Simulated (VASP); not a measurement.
# Si2W (I4/mmm) in VASP: notebook

The runs below take Si2W through single point, with RPBE+D4, PBE+D3(BJ).

All numbers are computed with VASP 6.6.1; they aren't measurements. Logs are shortened: lines on timing, memory, paths and dates and some standing lists are left out, and cuts for length are marked.

## 1. The cell of the first run

The structure is tetragonal, space group I4/mmm (No. 139). The conventional cell has a = 3.162 Å, b = 3.162 Å, c = 7.744 Å, α = 90.00°, β = 90.00°, γ = 90.00°. Within 3.4 Å of Si (site symmetry 4mm) lie 9 Si at 2.58 to 3.16 Å and 5 W at 2.58 Å. W (site symmetry 4/mmm) has 10 Si at 2.58 Å and 4 W at 3.16 Å within 3.4 Å.

## 2. Single point, RPBE+D4 (12.90 Å³/atom)

The input, INCAR:

```
ALGO = Normal
EDIFF = 1E-6
ENCUT = 500
GGA = RP
GGA_COMPAT = F
ISIF = 2
ISMEAR = 0
IVDW = 13
LASPH = T
LCHARG = T
LELF = T
LREAL = F
LVHAR = T
LWAVE = F
NBANDS = 18
NELM = 120
PREC = Accurate
SIGMA = 0.05
```

The input, KPOINTS:

```
k-points
0
Gamma
  10 10 10
```

The input, POSCAR:

```
Si2W
1.0
   -1.5807674760      1.5807674760      3.8720929992
    1.5807674760     -1.5807674760      3.8720929992
    1.5807674760      1.5807674760     -3.8720929992
Si W
2 1
Direct
    0.3336130477      0.3336130477      0.0000000000
    0.6663869523      0.6663869523      0.0000000000
    0.0000000000      0.0000000000      0.0000000000
```

Potentials or basis: VASP PAW PBE potentials, release 64 (Si, W_sv).

On the command line:

```bash
$ cat potpaw_PBE.64/Si/POTCAR potpaw_PBE.64/W_sv/POTCAR > POTCAR
$ mpirun -np 1 vasp_std > vasp.out
```

OUTCAR:

```text
EDIFF = 1E-6
   ENCUT = 500
   GGA = RP
   ISIF = 2
   ISMEAR = 0
   IVDW = 13
   LASPH = T
   LREAL = F
   NELM = 120
   PREC = Accurate

 ion  position               nearest neighbor table
   1  0.334  0.334  0.000-   2 2.58   3 2.58   3 2.58   3 2.58   3 2.58   2 2.58   2 2.58   2 2.58
                             2 2.58   3 2.58
   2  0.666  0.666  0.000-   1 2.58   3 2.58   3 2.58   3 2.58   3 2.58   1 2.58   1 2.58   1 2.58
                             1 2.58   3 2.58
   3  0.000  0.000  0.000-   2 2.58   2 2.58   1 2.58   2 2.58   1 2.58   1 2.58   2 2.58   1 2.58
                             1 2.58   2 2.58

  LATTYP: Found a body centered tetragonal cell.
 ALAT       =     3.1615349520
 C/A-ratio  =     2.4495019400

  Lattice vectors:

 A1 = (  -1.5807674760,   1.5807674760,   3.8720929992)
 A2 = (   1.5807674760,  -1.5807674760,   3.8720929992)
 A3 = (   1.5807674760,   1.5807674760,  -3.8720929992)

Analysis of symmetry for initial positions (statically):
=====================================================================
 Subroutine PRICEL returns:
 Original cell was already a primitive cell.

 Routine SETGRP: Setting up the symmetry group for a
 body centered tetragonal supercell.

 Subroutine GETGRP returns: Found 16 space group operations
 (whereof 16 operations were pure point group operations)
 out of a pool of 16 trial point group operations.

The static configuration has the point symmetry D_4h.

Analysis of symmetry for dynamics (positions and initial velocities):
=====================================================================
 Subroutine PRICEL returns:
 Original cell was already a primitive cell.

 Routine SETGRP: Setting up the symmetry group for a
 body centered tetragonal supercell.

 Subroutine GETGRP returns: Found 16 space group operations
 (whereof 16 operations were pure point group operations)
 out of a pool of 16 trial point group operations.

The dynamic configuration has the point symmetry D_4h.

 Subroutine INISYM returns: Found 16 space group operations
 (whereof 16 operations are pure point group operations),
 and found     1 'primitive' translations

----------------------------------------------------------------------------------------

                                     Primitive cell

  volume of cell :      38.7027

  direct lattice vectors                    reciprocal lattice vectors
    -1.580767476  1.580767476  3.872092999     0.000000000  0.316302054  0.129129130
     1.580767476 -1.580767476  3.872092999     0.316302054  0.000000000  0.129129130
     1.580767476  1.580767476 -3.872092999     0.316302054  0.316302054  0.000000000

  length of vectors
     4.471102305  4.471102305  4.471102305     0.341645023  0.341645023  0.447318655

  position of ions in fractional coordinates (direct lattice)
     0.333613048  0.333613048  0.000000000
     0.666386952  0.666386952  0.000000000
     0.000000000  0.000000000  0.000000000

  ion indices of the primitive-cell ions
   primitive index   ion index
                 1           1
                 2           2
                 3           3

----------------------------------------------------------------------------------------

 KPOINTS: k-points

Automatic generation of k-mesh.
 Grid dimensions read from file:
 generate k-points for:   10   10   10

 Generating k-lattice:

  Cartesian coordinates                     Fractional coordinates (reciprocal lattice)
     0.000000000  0.031630205  0.012912913     0.100000000  0.000000000  0.000000000
     0.031630205  0.000000000  0.012912913     0.000000000  0.100000000  0.000000000
     0.031630205  0.031630205  0.000000000     0.000000000  0.000000000  0.100000000

  Length of vectors
     0.034164502  0.034164502  0.044731865

  Shift w.r.t. Gamma in fractional coordinates (k-lattice)
     0.000000000  0.000000000  0.000000000

 Subroutine IBZKPT returns following result:
 ===========================================

 Found    102 irreducible k-points:

 Following reciprocal coordinates:
            Coordinates               Weight
  0.000000  0.000000  0.000000      1.000000
  0.100000  0.000000  0.000000      8.000000
  0.200000  0.000000  0.000000      8.000000
  0.300000  0.000000 -0.000000      8.000000
  0.400000  0.000000  0.000000      8.000000
  0.500000  0.000000 -0.000000      4.000000
[... 16 lines left out ...]
  0.300000  0.300000 -0.000000      8.000000
  0.400000  0.300000 -0.000000     16.000000
 [... further k-points ...]
   k-points           NKPTS =    102   k-points in BZ     NKDIM =    102   number of bands    NBANDS=     18
   number of dos      NEDOS =    301   number of ions     NIONS =      3
   total plane-waves  NPLWV =  46656
   dimension x,y,z NGX =    36 NGY =   36 NGZ =   36
   dimension x,y,z NGXF=    72 NGYF=   72 NGZF=   72
   ions per type =               2   1
   NGX,Y,Z   is equivalent  to a cutoff of  13.39, 13.39, 13.39 a.u.
   NGXF,Y,Z  is equivalent  to a cutoff of  26.77, 26.77, 26.77 a.u.
 SYSTEM =  unknown system
   PREC   = accura    normal or accurate (medium, high low for compatibility)
   ISTART =      0    job   : 0-new  1-cont  2-samecut
   ICHARG =      2    charge: 1-file 2-atom 10-const
   ISPIN  =      1    spin polarized calculation?
   LNONCOLLINEAR =      F non collinear calculations
   LSORBIT =      F    spin-orbit coupling
   LASPH  =      T    aspherical Exc in radial PAW
   ENCUT  =  500.0 eV  36.75 Ry    6.06 a.u.   8.15  8.15  8.15*2*pi/ulx,y,z
   NELM   =    120;   NELMIN=  2; NELMDL= -5     # of ELM steps
   EDIFF  = 0.1E-05   stopping-criterion for ELM
   LREAL  =      F    real-space projection
   EDIFFG = 0.1E-04   stopping-criterion for IOM
   NSW    =      0    number of steps for IOM
   IBRION =     -1    ionic relax: 0-MD 1-quasi-New 2-CG
   NFREE  =      0    steps in history (QN), initial steepest desc. (CG)
   ISIF   =      2    stress and relaxation
   ISYM   =      2    0-nonsym 1-usesym 2-fastsym
   POTIM  = 0.5000    time-step for ionic-motion
   TEBEG  =    0.0;   TEEND  =   0.0 temperature during run
   PSTRESS=    0.0 pullay stress
   NELECT =      22.0000    total number of electrons
   NUPDOWN=      -1.0000    fix difference up-down
   EMIN   =  10.00;   EMAX   =-10.00  energy-range for DOS
   EFERMI =   0.00;   METHOD = LEGACY
   ISMEAR =     0;   SIGMA  =   0.05  broadening in eV -4-tet -1-fermi 0-gaus
   EFERMI_NEDOS =   21; number of points for ismear=-14 and -15
   IALGO  =     38    algorithm
   IMIX   =      4    mixing-type and parameters
     AMIX     =   0.40;   BMIX     =  1.00
     AMIX_MAG =   1.60;   BMIX_MAG =  1.00
  volume/ion in A,a.u.               =      12.90        87.06
  Fermi-wavevector in a.u.,A,eV,Ry     =   1.356132  2.562717 25.022375  1.839093
  Thomas-Fermi vector in A             =   2.483161
   LORBIT       =      0    0 simple, 1 ext, 2 COOP (PROOUT), +10 PAW based schemes
   GGA     = RP    functional components
   LHFCALC =     F    Hartree Fock is set to
   AEXX    =    0.0000 exact exchange contribution
   IVDW    =    13    specifies the selected vdW correction
   LEPSILON=     F    determine dielectric tensor
   LRPA    =     F    only Hartree local field effects (RPA)
 non-spin polarized calculation
 Gauss-broadening in eV      SIGMA  =   0.05
  energy-cutoff  :      500.00
  volume of cell :       38.70
 maximum number of plane-waves:      1015
 NGX is ok and might be reduce to    36

 number of electron      22.0000000 magnetization

 Free energy of the ion-electron system (eV)
  ---------------------------------------------------
  ext. energy  EPLUGINS =         0.00000000
  ---------------------------------------------------
  free energy    TOTEN  =       -23.51050685 eV

  energy without entropy =      -23.50953406  energy(sigma->0) =      -23.51002045

 E-fermi :  12.7232     XC(G=0): -12.7131

 val. band max:       12.7174754336   @ k =  -0.4000   0.4000   0.4000
 cond. band min:      12.7250664980   @ k =  -0.1000  -0.2000   0.1000
 fundamental gap:      0.0075910645
 Fermi energy:        12.7232358341

 k-point     1 :       0.0000    0.0000    0.0000
  band No.  band energies     occupation
      1     -61.0768      2.00000
      2     -25.3890      2.00000
      3     -25.3296      2.00000
      4     -25.3296      2.00000
      5      -1.7775      2.00000
      6       5.5502      2.00000
[... 10 lines left out ...]
     17      18.6420      0.00000
     18      18.6420      0.00000

 k-point     2 :       0.1000    0.0000    0.0000
  band No.  band energies     occupation
      1     -61.0759      2.00000
      2     -25.3870      2.00000
      3     -25.3551      2.00000
      4     -25.3273      2.00000
      5      -1.5786      2.00000
      6       5.5802      2.00000
[... 10 lines left out ...]
     17      18.6896      0.00000
     18      19.2831      0.00000

 k-point     3 :       0.2000    0.0000    0.0000
  band No.  band energies     occupation
      1     -61.0734      2.00000
      2     -25.4214      2.00000
      3     -25.3819      2.00000
      4     -25.3212      2.00000
      5      -0.9974      2.00000
      6       5.5433      2.00000
[... 10 lines left out ...]
     17      19.4261      0.00000
     18      20.6596      0.00000

 k-point     4 :       0.3000    0.0000   -0.0000
  band No.  band energies     occupation
      1     -61.0704      2.00000
      2     -25.5022      2.00000
      3     -25.3756      2.00000
      4     -25.3136      2.00000
      5      -0.0780      2.00000
      6       4.9827      2.00000
[... 375 lines left out ...]
      4     -25.3716      2.00000
      5      -0.4818      2.00000
      6       6.5185      2.00000
[... 10 lines left out ...]
     17      19.7677      0.00000
     18      20.4360      0.00000

 k-point    23 :       0.3000    0.3000   -0.0000
  band No.  band energies     occupation
      1     -61.0641      2.00000
      2     -25.4834      2.00000
      3     -25.4771      2.00000
      4     -25.3615      2.00000
      5       1.7149      2.00000
      6       4.3120      2.00000
[... 10 lines left out ...]
     17      19.6184      0.00000
     18      21.4049      0.00000

 k-point    24 :       0.4000    0.3000   -0.0000
  band No.  band energies     occupation
      1     -61.0617      2.00000
      2     -25.5426      2.00000
      3     -25.4717      2.00000
      4     -25.3543      2.00000
      5       2.6970      2.00000
      6       3.7968      2.00000
[... 10 lines left out ...]
     17      20.3483      0.00000
     18      22.0238      0.00000

 [... further k-points ...]

------------------------ aborting loop because EDIFF is reached ----------------------------------------

  DFT-D4 for vdW energy calculation

  Edisp (eV):   -3.43825

  FORCE on cell =-STRESS in cart. coord.  units (eV):
  Direction    XX          YY          ZZ          XY          YZ          ZX
  --------------------------------------------------------------------------------------
  -------------------------------------------------------------------------------------
  Total       0.96490     0.96490     0.89833     0.00000     0.00000     0.00000
  in kB      39.94378    39.94378    37.18821     0.00000     0.00000     0.00000
  external pressure =       39.03 kB  Pullay stress =        0.00 kB

 VOLUME and BASIS-vectors are now :
 -----------------------------------------------------------------------------
  energy-cutoff  :      500.00
  volume of cell :       38.70
      direct lattice vectors                 reciprocal lattice vectors
    -1.580767476  1.580767476  3.872092999     0.000000000  0.316302054  0.129129130
     1.580767476 -1.580767476  3.872092999     0.316302054  0.000000000  0.129129130
     1.580767476  1.580767476 -3.872092999     0.316302054  0.316302054  0.000000000

 POSITION                                       TOTAL-FORCE (eV/Angst)
 -----------------------------------------------------------------------------------
      0.00000      0.00000      2.58356        -0.000000     -0.000000     -0.009833
      0.00000      0.00000      5.16062        -0.000000      0.000000      0.009833
      0.00000      0.00000      0.00000         0.000000      0.000000      0.000000
 -----------------------------------------------------------------------------------
    total drift:                               -0.000000     -0.000000     -0.000000

  FREE ENERGIE OF THE ION-ELECTRON SYSTEM (eV)
  ---------------------------------------------------
  free  energy   TOTEN  =       -26.9487584588 eV

  energy  without entropy=      -26.9477856768  energy(sigma->0) =      -26.94827207
```

It took 76 s on 1 thread of Intel Xeon 8481C, shared host; peak memory 0.24 GiB.

Results:

```yaml
Free_energy: -26.9488 eV
Pressure: 3.9 GPa
Largest_force: 0.010 eV/Å
Band_gap_on_the_k_mesh: zero (bands 11 and 12 overlap by 1.43 eV)
Dispersion_energy_per_atom: -1.146 eV
```

Forces on the atoms (eV/Å):
```
Si   0.000  0.000 -0.010
Si   0.000  0.000  0.010
W    0.000  0.000  0.000
```

Caveat: the cell stands under pressure; the dispersion term is far too large for a dense solid, which distorts pressure and volume; the PAW data sets were made with another functional, which shifts forces and pressure a little; spin-orbit coupling is left out, which moves the levels of the heavy elements.

## 3. Single point, RPBE+D4

This run uses another cell than the first one, of 13.55 Å³/atom.

The input, INCAR:

```
SYSTEM = Si2W
ALGO = Normal
EDIFF = 1E-6
ENCUT = 500
GGA = RP
GGA_COMPAT = .False.
ISIF = 2
ISMEAR = 0
IVDW = 13
LASPH = .True.
LCHARG = .True.
LELF = .True.
LREAL = .False.
LVHAR = .True.
LWAVE = .False.
NBANDS = 18
NELM = 120
PREC = Accurate
SIGMA = 0.05
```

The input, KPOINTS:

```
k-points
0
Gamma
  10 10 10
  0 0 0
```

The input, POSCAR:

```
Si2W
1.0
   -1.6089630796      1.6089630796      3.9255054142
    1.6089630796     -1.6089630796      3.9255054142
    1.6089630796      1.6089630796     -3.9255054142
Si W
2 1
Direct
    0.3344775197      0.3344775197      0.0000000000
    0.6655224803      0.6655224803      0.0000000000
    0.0000000000      0.0000000000      0.0000000000
```

Potentials or basis: VASP PAW PBE potentials, release 64 (Si, W_sv).

On the command line:

```bash
$ cat potpaw_PBE.64/Si/POTCAR potpaw_PBE.64/W_sv/POTCAR > POTCAR
$ mpirun -np 1 vasp_std > vasp.out
```

It took 71 s on 1 thread of Intel Xeon 8481C, shared host; peak memory 0.25 GiB.

Results (log left out):

```
Free energy                : -26.9250 eV
Pressure                   : -7.5 GPa
Largest force              : 0.009 eV/Å
Band gap on the k mesh     : zero (bands 11 and 12 overlap by 1.31 eV)
Dispersion energy per atom : -1.095 eV
```

Forces on the atoms (eV/Å):
```
Si   0.000  0.000 -0.009
Si   0.000  0.000  0.009
W    0.000  0.000  0.000
```

Stress tensor (GPa, compression positive):
```
-7.37  0.00  0.00
 0.00 -7.37  0.00
 0.00  0.00 -7.73
```

Levels at points of the mesh, in eV from the Fermi level:
```
           k point  band 7  band 8  band 9  band 10  band 11  band 12  band 13  band 14  band 15  band 16
(0.00, 0.00, 0.00)   -3.76   -3.29   -2.83    -2.83     0.62     2.73     2.88     3.06     3.06     4.60
(0.50, 0.00, 0.00)   -5.72   -4.87   -2.77    -2.75    -0.44     2.72     2.77     3.91     4.40     5.06
(0.50, 0.50, 0.00)   -6.02   -5.49   -5.01    -3.25    -1.78     2.76     2.99     3.13     3.86     4.26
(0.50, 0.50, 0.50)   -3.81   -2.58   -0.85    -0.85    -0.50    -0.50     0.80     4.47     4.91     6.09
```

Caveat: the cell stands under tension; the dispersion term is far too large for a dense solid, which distorts pressure and volume; the PAW data sets were made with another functional, which shifts forces and pressure a little; spin-orbit coupling is left out, which moves the levels of the heavy elements.

## 4. Single point, PBE+D3(BJ) (13.06 Å³/atom)

This run uses another cell than the first one, of 13.06 Å³/atom.

The input, INCAR:

```
PREC = Accurate ; ENCUT = 500
EDIFF = 1E-6 ; ISMEAR = 0
SIGMA = 0.05 ; LREAL = False
LASPH = True ; NELM = 120
ALGO = Normal ; ISIF = 2
LWAVE = False ; LCHARG = False
GGA = PE ; IVDW = 12
NBANDS = 18 ; GGA_COMPAT = False
```

The input, KPOINTS:

```
Automatic mesh
0
Gamma
  10 10 10
```

The input, POSCAR:

```
Si2W
1.0
   -1.5894861725      1.5894861725      3.8767059346
    1.5894861725     -1.5894861725      3.8767059346
    1.5894861725      1.5894861725     -3.8767059346
Si W
2 1
Direct
    0.3343501737      0.3343501737      0.0000000000
    0.6656498263      0.6656498263      0.0000000000
    0.0000000000      0.0000000000      0.0000000000
```

On the command line:

```bash
$ cat potpaw_PBE.64/Si/POTCAR potpaw_PBE.64/W_sv/POTCAR > POTCAR
$ mpirun -np 1 vasp_std > vasp.out
```

It took 1.7 min on 1 thread of Intel Xeon 8481C, shared host; peak memory 0.25 GiB.

It converged, with:

* Free energy: -26.5224 eV
* Pressure: 3.8 GPa
* Largest force: 0.055 eV/Å
* Band gap on the k mesh: zero (bands 11 and 12 overlap by 1.37 eV)
* Dispersion energy per atom: -0.591 eV

Forces in eV/Å, atoms in the order of the input:
```
Si   0.000  0.000 -0.055
Si   0.000  0.000  0.055
W    0.000  0.000  0.000
```

Stress tensor (GPa, compression positive):
```
3.52 0.00 0.00
0.00 3.52 0.00
0.00 0.00 4.28
```

Levels at points of the mesh, in eV from the Fermi level:
| k point | band 7 | band 8 | band 9 | band 10 | band 11 | band 12 | band 13 | band 14 | band 15 | band 16 |
| --- | --- | --- | --- | --- | --- | --- | --- | --- | --- | --- |
| (0.00, 0.00, 0.00) | -3.72 | -3.47 | -2.94 | -2.94 | 0.66 | 2.80 | 2.93 | 3.18 | 3.18 | 4.80 |
| (0.50, 0.00, 0.00) | -5.88 | -4.96 | -2.88 | -2.88 | -0.47 | 2.83 | 2.86 | 4.02 | 4.68 | 5.16 |
| (0.50, 0.50, 0.00) | -6.16 | -5.50 | -5.15 | -3.39 | -1.76 | 2.90 | 3.14 | 3.30 | 4.01 | 4.34 |
| (0.50, 0.50, 0.50) | -4.02 | -2.68 | -0.85 | -0.85 | -0.52 | -0.52 | 0.85 | 4.61 | 5.27 | 6.16 |

Caveat: three body term missing; the cell stands under pressure; spin-orbit coupling is left out, which moves the levels of the heavy elements.

## 5. Overview

| level | cell | gap on the mesh (eV) | pressure (GPa) | largest force (eV/Å) |
| --- | --- | --- | --- | --- |
| RPBE+D4 | a = 4.471 Å, angles 138.6, 138.6, 60.0°, 3 atoms, atomic positions A | none | 3.9 | 0.01 |
| RPBE+D4 | a = 4.537 Å, angles 138.5, 138.5, 60.2°, 3 atoms, atomic positions B | none | -7.5 | 0.01 |
| PBE+D3(BJ) | a = 4.481 Å, angles 138.5, 138.5, 60.2°, 3 atoms, atomic positions C | none | 3.8 | 0.06 |

Alike in all rows: task single point; potentials or basis VASP PAW PBE potentials, release 64 (Si, W_sv); no spin polarisation; k mesh 10 × 10 × 10; cutoff (eV) 500; smearing gaussian 0.05 eV.

Caveats: spin-orbit coupling is left out, which moves the levels of the heavy elements; the cell stands under pressure (at least some runs); the dispersion term is far too large for a dense solid, which distorts pressure and volume (at least some runs); the PAW data sets were made with another functional, which shifts forces and pressure a little (at least some runs); the cell stands under tension (at least some runs); three body term missing (at least some runs).

Absolute energies hang on the potentials; compare differences alone.

The gap in the log of VASP goes by the Fermi energy; the results here count the filled bands.